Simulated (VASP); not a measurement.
# Cr (Im-3m) in VASP: further runs, part 2 of 2

VASP 6.6.1.

### 4 Single point, RPBE (volume scaled by 1.08)

File INCAR:

```
PREC = Accurate ; ENCUT = 520
EDIFF = 1E-6 ; ISMEAR = -1
SIGMA = 0.1 ; LREAL = False
LASPH = True ; NELM = 100
ALGO = Normal ; ISIF = 2
LWAVE = False ; LCHARG = False
GGA = RP ; NBANDS = 12
```

File KPOINTS:

```
regular mesh
0
Gamma
  25 25 25
```

File POSCAR:

```
Cr
1.0
   -1.4714204726      1.4714204726      1.4714204726
    1.4714204726     -1.4714204726      1.4714204726
    1.4714204726      1.4714204726     -1.4714204726
Cr
1
Direct
    0.0000000000      0.0000000000      0.0000000000
```

Potentials or basis: VASP PAW PBE potentials, release 64 (Cr_pv).

Started as:

```console
$ cat potpaw_PBE.64/Cr_pv/POTCAR > POTCAR
$ mpirun -np 1 vasp_std > vasp.out
```

OUTCAR:

```text
PREC = Accurate
   ENCUT = 520
   EDIFF = 1E-6
   ISMEAR = -1
   LREAL = False
   LASPH = True
   NELM = 100
   ISIF = 2
   GGA = RP

 ion  position               nearest neighbor table
   1  0.000  0.000  0.000-

  LATTYP: Found a body centered cubic cell.
 ALAT       =     2.9428409452

  Lattice vectors:

 A1 = (  -1.4714204726,   1.4714204726,   1.4714204726)
 A2 = (   1.4714204726,  -1.4714204726,   1.4714204726)
 A3 = (   1.4714204726,   1.4714204726,  -1.4714204726)

Analysis of symmetry for initial positions (statically):
=====================================================================
 Subroutine PRICEL returns:
 Original cell was already a primitive cell.

 Routine SETGRP: Setting up the symmetry group for a
 body centered cubic supercell.

 Subroutine GETGRP returns: Found 48 space group operations
[... 9 lines left out ...]

 Routine SETGRP: Setting up the symmetry group for a
 body centered cubic supercell.

 Subroutine GETGRP returns: Found 48 space group operations
[... 11 lines left out ...]
                                     Primitive cell

  volume of cell :      12.7430

  direct lattice vectors                    reciprocal lattice vectors
    -1.471420473  1.471420473  1.471420473     0.000000000  0.339807696  0.339807696
     1.471420473 -1.471420473  1.471420473     0.339807696  0.000000000  0.339807696
     1.471420473  1.471420473 -1.471420473     0.339807696  0.339807696  0.000000000

  length of vectors
     2.548575018  2.548575018  2.548575018     0.480560652  0.480560652  0.480560652

  position of ions in fractional coordinates (direct lattice)
     0.000000000  0.000000000  0.000000000

  ion indices of the primitive-cell ions
   primitive index   ion index
                 1           1

----------------------------------------------------------------------------------------

 KPOINTS: regular mesh

Automatic generation of k-mesh.
 Grid dimensions read from file:
 generate k-points for:   25   25   25

 Generating k-lattice:

  Cartesian coordinates                     Fractional coordinates (reciprocal lattice)
     0.000000000  0.013592308  0.013592308     0.040000000  0.000000000  0.000000000
     0.013592308  0.000000000  0.013592308     0.000000000  0.040000000  0.000000000
     0.013592308  0.013592308  0.000000000     0.000000000  0.000000000  0.040000000

  Length of vectors
     0.019222426  0.019222426  0.019222426

  Shift w.r.t. Gamma in fractional coordinates (k-lattice)
     0.000000000  0.000000000  0.000000000

 Subroutine IBZKPT returns following result:
 ===========================================

 Found    455 irreducible k-points:

 Following reciprocal coordinates:
            Coordinates               Weight
  0.000000  0.000000  0.000000      1.000000
  0.040000  0.000000  0.000000     12.000000
  0.080000  0.000000  0.000000     12.000000
  0.120000  0.000000  0.000000     12.000000
  0.160000  0.000000  0.000000     12.000000
  0.200000  0.000000  0.000000     12.000000
[... 16 lines left out ...]
  0.400000  0.040000  0.000000     48.000000
  0.440000  0.040000  0.000000     48.000000
 [... further k-points ...]
   k-points           NKPTS =    455   k-points in BZ     NKDIM =    455   number of bands    NBANDS=     12
   number of dos      NEDOS =    301   number of ions     NIONS =      1
   total plane-waves  NPLWV =   8000
   dimension x,y,z NGX =    20 NGY =   20 NGZ =   20
   dimension x,y,z NGXF=    40 NGYF=   40 NGZF=   40
   ions per type =               1
   NGX,Y,Z   is equivalent  to a cutoff of  13.05, 13.05, 13.05 a.u.
   NGXF,Y,Z  is equivalent  to a cutoff of  26.09, 26.09, 26.09 a.u.
 SYSTEM =  unknown system
   PREC   = accura    normal or accurate (medium, high low for compatibility)
   ISTART =      0    job   : 0-new  1-cont  2-samecut
   ICHARG =      2    charge: 1-file 2-atom 10-const
   ISPIN  =      1    spin polarized calculation?
   LNONCOLLINEAR =      F non collinear calculations
   LSORBIT =      F    spin-orbit coupling
   LASPH  =      T    aspherical Exc in radial PAW
   ENCUT  =  520.0 eV  38.22 Ry    6.18 a.u.   4.74  4.74  4.74*2*pi/ulx,y,z
   NELM   =    100;   NELMIN=  2; NELMDL= -5     # of ELM steps
   EDIFF  = 0.1E-05   stopping-criterion for ELM
   LREAL  =      F    real-space projection
   EDIFFG = 0.1E-04   stopping-criterion for IOM
   NSW    =      0    number of steps for IOM
   IBRION =     -1    ionic relax: 0-MD 1-quasi-New 2-CG
   NFREE  =      0    steps in history (QN), initial steepest desc. (CG)
   ISIF   =      2    stress and relaxation
   ISYM   =      2    0-nonsym 1-usesym 2-fastsym
   POTIM  = 0.5000    time-step for ionic-motion
   TEBEG  =    0.0;   TEEND  =   0.0 temperature during run
   PSTRESS=    0.0 pullay stress
   NELECT =      12.0000    total number of electrons
   NUPDOWN=      -1.0000    fix difference up-down
   EMIN   =  10.00;   EMAX   =-10.00  energy-range for DOS
   EFERMI =   0.00;   METHOD = LEGACY
   ISMEAR =    -1;   SIGMA  =   0.10  broadening in eV -4-tet -1-fermi 0-gaus
   EFERMI_NEDOS =   21; number of points for ismear=-14 and -15
   IALGO  =     38    algorithm
   IMIX   =      4    mixing-type and parameters
     AMIX     =   0.40;   BMIX     =  1.00
     AMIX_MAG =   1.60;   BMIX_MAG =  1.00
  volume/ion in A,a.u.               =      12.74        85.99
  Fermi-wavevector in a.u.,A,eV,Ry     =   1.604643  3.032336 35.033362  2.574880
  Thomas-Fermi vector in A             =   2.701115
   LORBIT       =      0    0 simple, 1 ext, 2 COOP (PROOUT), +10 PAW based schemes
   GGA     = RP    functional components
   LHFCALC =     F    Hartree Fock is set to
   AEXX    =    0.0000 exact exchange contribution
   IVDW    =     0    specifies the selected vdW correction
   LEPSILON=     F    determine dielectric tensor
   LRPA    =     F    only Hartree local field effects (RPA)
 non-spin polarized calculation
  energy-cutoff  :      520.00
  volume of cell :       12.74
 maximum number of plane-waves:       370
   NGX =  9   NGY =  9   NGZ =  9

 number of electron      12.0000013 magnetization

 Free energy of the ion-electron system (eV)
  ---------------------------------------------------
  ext. energy  EPLUGINS =         0.00000000
  ---------------------------------------------------
  free energy    TOTEN  =        -8.94735565 eV

  energy without entropy =       -8.91985668  energy(sigma->0) =       -8.93360616

 E-fermi :   9.7339     XC(G=0): -12.9952

 val. band max:        9.7325905827   @ k =  -0.3200   0.3200   0.2000
 cond. band min:       9.7347127427   @ k =  -0.4000   0.4000   0.2800
 fundamental gap:      0.0021221600
 Fermi energy:         9.7338532166

 k-point     1 :       0.0000    0.0000    0.0000
  band No.  band energies     occupation
      1     -33.1742      2.00000
      2     -33.1742      2.00000
      3     -33.1742      2.00000
      4       2.2492      2.00000
      5       8.9501      1.99921
      6       8.9502      1.99921
      7       8.9502      1.99921
      8      10.7733      0.00006
      9      10.7733      0.00006
     10      16.8603      0.00000
     11      31.2523      0.00000
     12      31.2523      0.00000

 k-point     2 :       0.0400    0.0000    0.0000
  band No.  band energies     occupation
      1     -33.1851      2.00000
      2     -33.1777      2.00000
      3     -33.1743      2.00000
      4       2.3138      2.00000
      5       8.9265      1.99938
      6       8.9467      1.99924
      7       8.9917      1.99880
      8      10.7465      0.00008
      9      10.7749      0.00006
     10      16.8602      0.00000
     11      31.0518      0.00000
     12      31.2257      0.00000

 k-point     3 :       0.0800    0.0000    0.0000
  band No.  band energies     occupation
      1     -33.2168      2.00000
      2     -33.1877      2.00000
      3     -33.1745      2.00000
      4       2.5056      2.00000
      5       8.8577      1.99969
      6       8.9330      1.99934
      7       9.1151      1.99590
      8      10.6750      0.00016
      9      10.7801      0.00006
     10      16.8601      0.00000
     11      30.4819      0.00000
     12      31.1159      0.00000
[... 286 lines left out ...]
 k-point    23 :       0.4000    0.0400    0.0000
  band No.  band energies     occupation
      1     -33.7949      2.00000
      2     -33.3770      2.00000
      3     -33.1813      2.00000
      4       5.7901      2.00000
      5       7.6872      2.00000
      6       9.7913      0.72038
      7      10.7331      0.00009
      8      11.0955      0.00000
      9      12.0564      0.00000
     10      16.8480      0.00000
     11      19.6375      0.00000
     12      26.3190      0.00000

 k-point    24 :       0.4400    0.0400    0.0000
  band No.  band energies     occupation
      1     -33.8238      2.00000
      2     -33.3870      2.00000
      3     -33.1814      2.00000
      4       5.8168      2.00000
      5       7.6317      2.00000
      6      10.1914      0.02038
      7      10.7479      0.00008
      8      11.1709      0.00000
      9      12.2743      0.00000
     10      16.8412      0.00000
     11      18.8530      0.00000
     12      26.0894      0.00000

 [... further k-points ...]
[... 5 lines left out ...]
  --------------------------------------------------------------------------------------
  -------------------------------------------------------------------------------------
  Total       -1.2832691     -1.2832691     -1.2832691     -0.0000000     -0.0000000     -0.0000000
  in kB     -161.3459086   -161.3459086   -161.3459086     -0.0000000     -0.0000000     -0.0000000
  external PRESSURE =    -161.3459086 kB  Pullay stress =       0.0000000 kB

 VOLUME and BASIS-vectors are now :
 -----------------------------------------------------------------------------
  energy-cutoff  :      520.00
  volume of cell :       12.74
      direct lattice vectors                 reciprocal lattice vectors
    -1.471420473  1.471420473  1.471420473     0.000000000  0.339807696  0.339807696
     1.471420473 -1.471420473  1.471420473     0.339807696  0.000000000  0.339807696
     1.471420473  1.471420473 -1.471420473     0.339807696  0.339807696  0.000000000

 POSITION                                       TOTAL-FORCE (eV/Angst)
 -----------------------------------------------------------------------------------
      0.00000      0.00000      0.00000        -0.000000     -0.000000     -0.000000
 -----------------------------------------------------------------------------------
    total drift:                                0.000000      0.000000      0.000000

  FREE ENERGIE OF THE ION-ELECTRON SYSTEM (eV)
  ---------------------------------------------------
  free  energy   TOTEN  =        -8.9473556530 eV

  energy  without entropy=       -8.9198566756  energy(sigma->0) =       -8.93360616
```

It took 31 s on 1 thread of Intel Xeon 6975P-C (Granite Rapids), shared host; peak memory 0.18 GiB.

Results:

```
Free energy            : -8.9474 eV
Pressure               : -16.1 GPa
Band gap on the k mesh : zero (band 6 reaches 11.82 eV, above the bottom of band 7 at 8.95 eV)
```

Caveat: the PAW data sets were made with another functional, which shifts forces and pressure a little; the run has no spin polarisation. Spin polarisation is off, so any magnetic state and its effect on volume and gap are missing.

### 5 The runs side by side

| cell | gap on the mesh (eV) | pressure (GPa) |
| --- | --- | --- |
| a = 2.484 Å, angles 109.5°, 1 atom | none | -0.4 |
| a = 2.517 Å, angles 109.5°, 1 atom | none | -9.1 |
| a = 2.549 Å, angles 109.5°, 1 atom | none | -16.1 |

Alike in all rows: task single point; level RPBE; potentials or basis VASP PAW PBE potentials, release 64 (Cr_pv); no spin polarisation; k mesh 25 × 25 × 25; cutoff (eV) 520; smearing fermi-dirac 0.1 eV.

Caveats: the PAW data sets were made with another functional, which shifts forces and pressure a little; the run has no spin polarisation.

Absolute energies hang on the potentials; compare differences alone.
